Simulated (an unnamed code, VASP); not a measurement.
One calculation of NbC2, two programs

The input INCAR:

```
SYSTEM = NbC2
PREC = Accurate
ENCUT = 520
EDIFF = 1E-6
ISMEAR = 0
SIGMA = 0.2
LREAL = .FALSE.
LASPH = .TRUE.
NELM = 80
ALGO = Normal
ISIF = 2
LWAVE = .FALSE.
LCHARG = .FALSE.
GGA = PE
NBANDS = 54
```

KPOINTS

```
regular mesh
0
G
  6 6 2
  0 0 0
```

File POSCAR:

```
NbC2
1.0
    3.8273072297      0.0000000000      0.0000000000
   -1.9136536149      3.3145452890      0.0000000000
    0.0000000000      0.0000000000     11.4532174410
Nb C
4 8
Direct
    0.3333333333      0.6666666667      0.1250000000
    0.3333333333      0.6666666667      0.6250000000
    0.6666666667      0.3333333333      0.3750000000
    0.6666666667      0.3333333333      0.8750000000
    0.3333333333      0.6666666667      0.3165101345
    0.3333333333      0.6666666667      0.8165101345
    0.6666666667      0.3333333333      0.0665101345
    0.6666666667      0.3333333333      0.5665101345
    0.3333333333      0.6666666667      0.4334898655
    0.3333333333      0.6666666667      0.9334898655
    0.6666666667      0.3333333333      0.1834898655
    0.6666666667      0.3333333333      0.6834898655
```

Input for the unnamed code:

```yaml
crystal:
  lattice:
    - [3.8273072297, 0.0, 0.0]
    - [-1.9136536149, 3.314545289, 0.0]
    - [0.0, 0.0, 11.453217441]
  atoms:
    - { symbol: Nb, position: [0.3333333333, 0.6666666667, 0.125] }
    - { symbol: Nb, position: [0.3333333333, 0.6666666667, 0.625] }
    - { symbol: Nb, position: [0.6666666667, 0.3333333333, 0.375] }
    - { symbol: Nb, position: [0.6666666667, 0.3333333333, 0.875] }
    - { symbol: C, position: [0.3333333333, 0.6666666667, 0.3165101345] }
    - { symbol: C, position: [0.3333333333, 0.6666666667, 0.8165101345] }
    - { symbol: C, position: [0.6666666667, 0.3333333333, 0.0665101345] }
    - { symbol: C, position: [0.6666666667, 0.3333333333, 0.5665101345] }
    - { symbol: C, position: [0.3333333333, 0.6666666667, 0.4334898655] }
    - { symbol: C, position: [0.3333333333, 0.6666666667, 0.9334898655] }
    - { symbol: C, position: [0.6666666667, 0.3333333333, 0.1834898655] }
    - { symbol: C, position: [0.6666666667, 0.3333333333, 0.6834898655] }
basis:
  ecutwfc: 420
kpoints:
  mp_grid: { grid: [6, 6, 2] }
hamiltonian:
  xc: pbe
scf:
  occupations: { method: gaussian, width: 0.2 }
  lower_state_search: "off"
output:
  forces: true
  stress: true
  eigenvalues: true
```

Alike in both runs: task single point; functional PBE; k mesh 6 × 6 × 2; occupations gaussian, width 0.2 eV; no spin polarisation.

|  | VASP | unnamed code |
| --- | --- | --- |
| version | VASP 6.6.1 | unnamed code |
| potentials or method | VASP PAW PBE potentials, release 64 (Nb_sv, C) | scalar-relativistic, plane waves, PAW |
| plane-wave cutoff (eV) | 520 | 420 |
| valence electrons in the cell | 84 | 84 |

VASP gave:

| Quantity | Value |
| --- | --- |
| gap on the k mesh at the Fermi level (eV) | none |
| pressure (GPa) | 0.1 |
| traceless stress, the component that is largest in VASP (GPa) | -1.19 |
| rms of the force components (eV/Å) | 0.061 |

Problem. What did the unnamed code give for the same quantities?

Solution. gap on the k mesh at the Fermi level (eV): none; pressure (GPa): 0.1; traceless stress, the component that is largest in VASP (GPa): -1.39; rms of the force components (eV/Å): 0.013.

Atom by atom the forces differ by 0.048 eV/Å (rms over components). A gap of «none» marks a metal or a gap that the smearing closes. With one functional, cell and mesh, what is left measures potentials, basis and numerics.

Cost of the runs:

|  | unnamed code | VASP |
| --- | --- | --- |
| wall time | 2 s | not given |
| run on | 1 thread | 1 core |
| processor | AMD EPYC 9R45 (Zen 5) | Intel Xeon 6975P-C (Granite Rapids) |
| launch command | `dft run input.yaml --threads 1 --pin off --max-ram 2560MiB --backend cpu --events-out ev --progress --plain --runs-dir out` | `mpirun -np 1 vasp_std > vasp.out` |

Each time is that of a single run on a host shared with other jobs, which can slow it. A time includes anything else that the run computed. The unnamed code was a development build. These times show the scale of the cost.
